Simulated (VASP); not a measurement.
# MnF2 (P4_2/mnm) in VASP: single point with PBE

Aim: the single point of MnF2 with PBE.

Everything below comes from runs of VASP 6.6.1. Logs are shortened: lines on timing, memory, paths and dates and some standing lists are left out, and cuts for length are marked.

### Step 1. The cell of the first run

Symmetry: P4_2/mnm, No. 136, tetragonal system. Conventional cell: a = 4.841 Å, b = 4.841 Å, c = 3.289 Å, α = 90.00°, β = 90.00°, γ = 90.00°. Within 2.8 Å of Mn (site symmetry mmm) lie 6 F at 2.09 to 2.12 Å. F (site symmetry m2m) has 3 Mn at 2.09 to 2.12 Å and 1 F at 2.67 Å within 2.8 Å.

### Step 2. Single point, PBE

Contents of POSCAR:

```
MnF2
1.0
    4.8414770000      0.0000000000      0.0000000000
    0.0000000000      4.8414770000      0.0000000000
    0.0000000000      0.0000000000      3.2887440000
Mn F
2 4
Direct
    0.0000000000      0.0000000000      0.0000000000
    0.5000000000      0.5000000000      0.5000000000
    0.3053000000      0.3053000000      0.0000000000
    0.1947000000      0.8053000000      0.5000000000
    0.6947000000      0.6947000000      0.0000000000
    0.8053000000      0.1947000000      0.5000000000
```

Contents of INCAR.step1:

```
ALGO = Normal ; EDIFF = 1E-6
ENCUT = 520 ; GGA = PE
ISIF = 2 ; ISMEAR = -1
LASPH = T ; LCHARG = T
LMAXMIX = 4 ; LREAL = F
LWAVE = F ; NBANDS = 36
NELM = 80 ; PREC = Accurate
SIGMA = 0.1
```

Contents of KPOINTS.step1:

```
k-points
0
Gamma
  7 7 10
```

Contents of INCAR.step2:

```
ALGO = Normal ; EDIFF = 1E-6
ENCUT = 520 ; GGA = PE
ICHARG = 11 ; ISIF = 2
ISMEAR = -5 ; LASPH = T
LCHARG = F ; LMAXMIX = 4
LORBIT = 11 ; LREAL = F
LWAVE = F ; NEDOS = 2001
NELM = 80 ; PREC = Accurate
SIGMA = 0.1
```

Contents of KPOINTS.step2:

```
k-points
0
Gamma
  11 11 15
```

Potentials or basis: VASP PAW PBE potentials, release 64 (Mn_pv, F).

The run is started by

```console
$ cat potpaw_PBE.64/Mn_pv/POTCAR potpaw_PBE.64/F/POTCAR > POTCAR
$ cp INCAR.step1 INCAR
$ cp KPOINTS.step1 KPOINTS
$ mpirun -np 1 vasp_std > vasp.out
$ cp INCAR.step2 INCAR
$ cp KPOINTS.step2 KPOINTS
$ mpirun -np 1 vasp_std > vasp.out
```

OUTCAR:

```text
EDIFF = 1E-6
   ENCUT = 520
   GGA = PE
   ICHARG = 11
   ISIF = 2
   ISMEAR = -5
   LASPH = T
   LORBIT = 11
   LREAL = F
   NELM = 80
   PREC = Accurate

 ion  position               nearest neighbor table
   1  0.000  0.000  0.000-   3 2.09   5 2.09   4 2.12   6 2.12   4 2.12   6 2.12
   2  0.500  0.500  0.500-   4 2.09   6 2.09   5 2.12   3 2.12   3 2.12   5 2.12
   3  0.305  0.305  0.000-   1 2.09   2 2.12   2 2.12
   4  0.195  0.805  0.500-   2 2.09   1 2.12   1 2.12
   5  0.695  0.695  0.000-   1 2.09   2 2.12   2 2.12
   6  0.805  0.195  0.500-   2 2.09   1 2.12   1 2.12

  LATTYP: Found a simple tetragonal cell.
 ALAT       =     4.8414770000
 C/A-ratio  =     0.6792852677

  Lattice vectors:

 A1 = (   4.8414770000,   0.0000000000,   0.0000000000)
 A2 = (   0.0000000000,   4.8414770000,   0.0000000000)
 A3 = (   0.0000000000,   0.0000000000,   3.2887440000)

Analysis of symmetry for initial positions (statically):
=====================================================================
 Subroutine PRICEL returns:
 Original cell was already a primitive cell.

 Routine SETGRP: Setting up the symmetry group for a
 simple tetragonal supercell.

 Subroutine GETGRP returns: Found 16 space group operations
 (whereof  8 operations were pure point group operations)
 out of a pool of 16 trial point group operations.

The static configuration has the point symmetry D_2h.
 The point group associated with its full space group is D_4h.

Analysis of symmetry for dynamics (positions and initial velocities):
=====================================================================
 Subroutine PRICEL returns:
 Original cell was already a primitive cell.

 Routine SETGRP: Setting up the symmetry group for a
 simple tetragonal supercell.

 Subroutine GETGRP returns: Found 16 space group operations
 (whereof  8 operations were pure point group operations)
 out of a pool of 16 trial point group operations.

The dynamic configuration has the point symmetry D_2h.
 The point group associated with its full space group is D_4h.

 Subroutine INISYM returns: Found 16 space group operations
 (whereof  8 operations are pure point group operations),
 and found     1 'primitive' translations

----------------------------------------------------------------------------------------

                                     Primitive cell

  volume of cell :      77.0878

  direct lattice vectors                    reciprocal lattice vectors
     4.841477000  0.000000000  0.000000000     0.206548539  0.000000000  0.000000000
     0.000000000  4.841477000  0.000000000     0.000000000  0.206548539  0.000000000
     0.000000000  0.000000000  3.288744000     0.000000000  0.000000000  0.304067449

  length of vectors
     4.841477000  4.841477000  3.288744000     0.206548539  0.206548539  0.304067449

  position of ions in fractional coordinates (direct lattice)
     0.000000000  0.000000000  0.000000000
     0.500000000  0.500000000  0.500000000
     0.305300000  0.305300000  0.000000000
     0.194700000  0.805300000  0.500000000
     0.694700000  0.694700000  0.000000000
     0.805300000  0.194700000  0.500000000

  ion indices of the primitive-cell ions
   primitive index   ion index
                 1           1
                 2           2
                 3           3
                 4           4
                 5           5
                 6           6

----------------------------------------------------------------------------------------

 KPOINTS: k-points

Automatic generation of k-mesh.
 Grid dimensions read from file:
 generate k-points for:   11   11   15

 Generating k-lattice:

  Cartesian coordinates                     Fractional coordinates (reciprocal lattice)
     0.018777140  0.000000000  0.000000000     0.090909091  0.000000000  0.000000000
     0.000000000  0.018777140  0.000000000     0.000000000  0.090909091  0.000000000
     0.000000000  0.000000000  0.020271163     0.000000000  0.000000000  0.066666667

  Length of vectors
     0.018777140  0.018777140  0.020271163

  Shift w.r.t. Gamma in fractional coordinates (k-lattice)
     0.000000000  0.000000000  0.000000000

 TETIRR: Found   2696 inequivalent tetrahedra from    10890

 Subroutine IBZKPT returns following result:
 ===========================================

 Found    168 irreducible k-points:

 Following reciprocal coordinates:
            Coordinates               Weight
  0.000000  0.000000  0.000000      1.000000
  0.090909  0.000000  0.000000      4.000000
  0.181818  0.000000  0.000000      4.000000
  0.272727  0.000000  0.000000      4.000000
  0.363636  0.000000  0.000000      4.000000
  0.454545  0.000000  0.000000      4.000000
[... 16 lines left out ...]
  0.090909  0.000000  0.066667      8.000000
  0.181818  0.000000  0.066667      8.000000
 [... further k-points ...]
   k-points           NKPTS =    168   k-points in BZ     NKDIM =    168   number of bands    NBANDS=     32
   number of dos      NEDOS =   2001   number of ions     NIONS =      6
   total plane-waves  NPLWV =  31104
   dimension x,y,z NGX =    36 NGY =   36 NGZ =   24
   dimension x,y,z NGXF=    72 NGYF=   72 NGZF=   48
   ions per type =               2   4
   NGX,Y,Z   is equivalent  to a cutoff of  12.36, 12.36, 12.13 a.u.
   NGXF,Y,Z  is equivalent  to a cutoff of  24.72, 24.72, 24.26 a.u.
 SYSTEM =  unknown system
   PREC   = accura    normal or accurate (medium, high low for compatibility)
   ISTART =      0    job   : 0-new  1-cont  2-samecut
   ICHARG =     11    charge: 1-file 2-atom 10-const
   ISPIN  =      1    spin polarized calculation?
   LNONCOLLINEAR =      F non collinear calculations
   LSORBIT =      F    spin-orbit coupling
   LASPH  =      T    aspherical Exc in radial PAW
   ENCUT  =  520.0 eV  38.22 Ry    6.18 a.u.   9.00  9.00  6.11*2*pi/ulx,y,z
   NELM   =     80;   NELMIN=  2; NELMDL=  0     # of ELM steps
   EDIFF  = 0.1E-05   stopping-criterion for ELM
   LREAL  =      F    real-space projection
   EDIFFG = 0.1E-04   stopping-criterion for IOM
   NSW    =      0    number of steps for IOM
   IBRION =     -1    ionic relax: 0-MD 1-quasi-New 2-CG
   NFREE  =      0    steps in history (QN), initial steepest desc. (CG)
   ISIF   =      2    stress and relaxation
   ISYM   =      2    0-nonsym 1-usesym 2-fastsym
   POTIM  = 0.5000    time-step for ionic-motion
   TEBEG  =    0.0;   TEEND  =   0.0 temperature during run
   PSTRESS=    0.0 pullay stress
   NELECT =      54.0000    total number of electrons
   NUPDOWN=      -1.0000    fix difference up-down
   EMIN   =  10.00;   EMAX   =-10.00  energy-range for DOS
   EFERMI =   0.00;   METHOD = LEGACY
   ISMEAR =    -5;   SIGMA  =   0.10  broadening in eV -4-tet -1-fermi 0-gaus
   EFERMI_NEDOS =   21; number of points for ismear=-14 and -15
   IALGO  =     38    algorithm
   IMIX   =      4    mixing-type and parameters
     AMIX     =   0.40;   BMIX     =  1.00
     AMIX_MAG =   1.60;   BMIX_MAG =  1.00
  volume/ion in A,a.u.               =      12.85        86.70
  Fermi-wavevector in a.u.,A,eV,Ry     =   1.453932  2.747533 28.761611  2.113919
  Thomas-Fermi vector in A             =   2.571141
   LORBIT       =     11    0 simple, 1 ext, 2 COOP (PROOUT), +10 PAW based schemes
   GGA     = PE    functional components
   LHFCALC =     F    Hartree Fock is set to
   AEXX    =    0.0000 exact exchange contribution
   IVDW    =     0    specifies the selected vdW correction
   LEPSILON=     F    determine dielectric tensor
   LRPA    =     F    only Hartree local field effects (RPA)
 non-spin polarized calculation
 Fermi weights with tetrahedron method with Bloechl corrections
  energy-cutoff  :      520.00
  volume of cell :       77.09
 maximum number of plane-waves:      2093

 number of electron      54.0000004 magnetization

 Free energy of the ion-electron system (eV)
  ---------------------------------------------------
  ext. energy  EPLUGINS =         0.00000000
  ---------------------------------------------------
  free energy    TOTEN  =       -33.58719730 eV

  energy without entropy =      -33.58719730  energy(sigma->0) =      -33.58719730

 E-fermi :   3.3766     XC(G=0):  -9.9527

 val. band max:        3.3779367922   @ k =   0.4545   0.0000   0.2000
 cond. band min:       3.3762057871   @ k =   0.3636   0.3636   0.2000
 fundamental gap:     -0.0017310051
 Fermi energy:         3.3766000664

 k-point     1 :       0.0000    0.0000    0.0000
  band No.  band energies     occupation
      1     -44.6008      2.00000
      2     -44.6008      2.00000
      3     -44.5500      2.00000
      4     -44.5476      2.00000
      5     -44.4973      2.00000
      6     -44.4973      2.00000
[... 24 lines left out ...]
     31       4.6389      0.00000
     32       5.0665      0.00000

 k-point     2 :       0.0909    0.0000    0.0000
  band No.  band energies     occupation
      1     -44.6008      2.00000
      2     -44.6008      2.00000
      3     -44.5500      2.00000
      4     -44.5476      2.00000
      5     -44.4973      2.00000
      6     -44.4973      2.00000
[... 24 lines left out ...]
     31       4.6316      0.00000
     32       5.0466      0.00000
[... 733 lines left out ...]
     31       4.6010      0.00000
     32       5.0277      0.00000

 k-point    24 :       0.1818    0.0000    0.0667
  band No.  band energies     occupation
      1     -44.6007      2.00000
      2     -44.6007      2.00000
      3     -44.5509      2.00000
      4     -44.5490      2.00000
      5     -44.4972      2.00000
      6     -44.4972      2.00000
[... 24 lines left out ...]
     31       4.5805      0.00000
     32       4.9574      0.00000

 [... further k-points ...]
[... 5 lines left out ...]
  --------------------------------------------------------------------------------------
  -------------------------------------------------------------------------------------
  Total       -5.9164297     -5.9164297    -11.4891873      0.0000000      0.0000000      0.0000000
  in kB     -122.9658385   -122.9658385   -238.7888684      0.0000000      0.0000000      0.0000000
  external PRESSURE =    -161.5735151 kB  Pullay stress =       0.0000000 kB

 VOLUME and BASIS-vectors are now :
 -----------------------------------------------------------------------------
  energy-cutoff  :      520.00
  volume of cell :       77.09
      direct lattice vectors                 reciprocal lattice vectors
     4.841477000  0.000000000  0.000000000     0.206548539  0.000000000  0.000000000
     0.000000000  4.841477000  0.000000000     0.000000000  0.206548539  0.000000000
     0.000000000  0.000000000  3.288744000     0.000000000  0.000000000  0.304067449

 POSITION                                       TOTAL-FORCE (eV/Angst)
 -----------------------------------------------------------------------------------
      0.00000      0.00000      0.00000        -0.000000      0.000000      0.000000
      2.42074      2.42074      1.64437        -0.000000      0.000000      0.000000
      1.47810      1.47810      0.00000         0.023536      0.023536      0.000000
      0.94264      3.89884      1.64437        -0.023536      0.023536      0.000000
      3.36337      3.36337      0.00000        -0.023536     -0.023536      0.000000
      3.89884      0.94264      1.64437         0.023536     -0.023536      0.000000
 -----------------------------------------------------------------------------------
    total drift:                                0.000000      0.000000      0.000000

  FREE ENERGIE OF THE ION-ELECTRON SYSTEM (eV)
  ---------------------------------------------------
  free  energy   TOTEN  =       -33.5871973024 eV

  energy  without entropy=      -33.5871973024  energy(sigma->0) =      -33.58719730

 total charge

# of ion       s       p       d       tot
------------------------------------------
    1        0.156   6.135   5.073  11.364
    2        0.156   6.135   5.073  11.364
    3        1.730   4.322   0.000   6.052
    4        1.730   4.322   0.000   6.052
    5        1.730   4.322   0.000   6.052
    6        1.730   4.322   0.000   6.052
--------------------------------------------------
tot          7.232  29.557  10.146  46.935
```

It took 3.7 min on 1 thread of AMD EPYC 7R13 (Zen 3), shared host; peak memory 0.37 GiB.

Results:

```
Valence electrons inside the program's atomic spheres : Mn 11.36; F 6.05
```

Levels at points of the mesh, in eV from the Fermi level:
```
           k point  band 23  band 24  band 25  band 26  band 27  band 28  band 29  band 30  band 31  band 32
(0.00, 0.00, 0.00)    -0.48    -0.42    -0.29    -0.26    -0.26     0.27     0.31     1.26     1.26     1.69
```

Caveat: the run has no spin polarisation; semilocal functionals often make such compounds metallic where correlation or magnetic order opens a gap, which also shifts bond lengths; tetrahedron occupations give inexact forces and stress in metals.
